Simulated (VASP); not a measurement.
A run of VASP 6.6.1 is set up as follows.

POSCAR

```
ZrS2
1.0
    3.6913830000      0.0000000000      0.0000000000
   -1.8456915000      3.1968314531      0.0000000000
    0.0000000000      0.0000000000      6.0410770000
Zr S
1 2
Direct
    0.0000000000      0.0000000000      0.0000000000
    0.6666666667      0.3333333333      0.7620900000
    0.3333333333      0.6666666667      0.2379100000
```

The input INCAR.step1:

```
PREC = Accurate
ENCUT = 550
ISMEAR = -1
SIGMA = 0.02
LREAL = False
LASPH = True
NELM = 120
NBANDS = 19
GGA = PE
ALGO = Normal
EDIFF = 1E-5
LWAVE = True
LCHARG = False
GGA_COMPAT = False
```

Contents of INCAR.step2:

```
PREC = Accurate
ENCUT = 550
EDIFF = 1E-6
ISMEAR = -1
SIGMA = 0.02
LREAL = False
LASPH = True
NELM = 120
ALGO = Normal
ISIF = 2
LWAVE = False
LCHARG = True
METAGGA = R2SCAN
LMIXTAU = True
LELF = True
LVHAR = True
NBANDS = 19
ISTART = 1
GGA_COMPAT = False
```

Contents of KPOINTS:

```
Automatic mesh
0
Gamma
  5 5 3
```

Potentials or basis: VASP PAW PBE potentials, release 64 (Zr_sv, S).

The run is started by

```bash
$ cat potpaw_PBE.64/Zr_sv/POTCAR potpaw_PBE.64/S/POTCAR > POTCAR
$ cp INCAR.step1 INCAR
$ mpirun -np 1 vasp_std > vasp.out
$ cp INCAR.step2 INCAR
$ mpirun -np 1 vasp_std > vasp.out
```

(1) What does it give for the pressure?

(2) Estimate the largest force.

Results:

(1) 0.1 GPa.

(2) 0.029 eV/Å.

Caveat: the PAW data sets were made with another functional, which shifts forces and pressure a little.

The r2SCAN single point behind this (3 atoms in its input) took 98 s on one MPI rank of Intel Xeon 8259CL. The host was shared, so the time is rough.
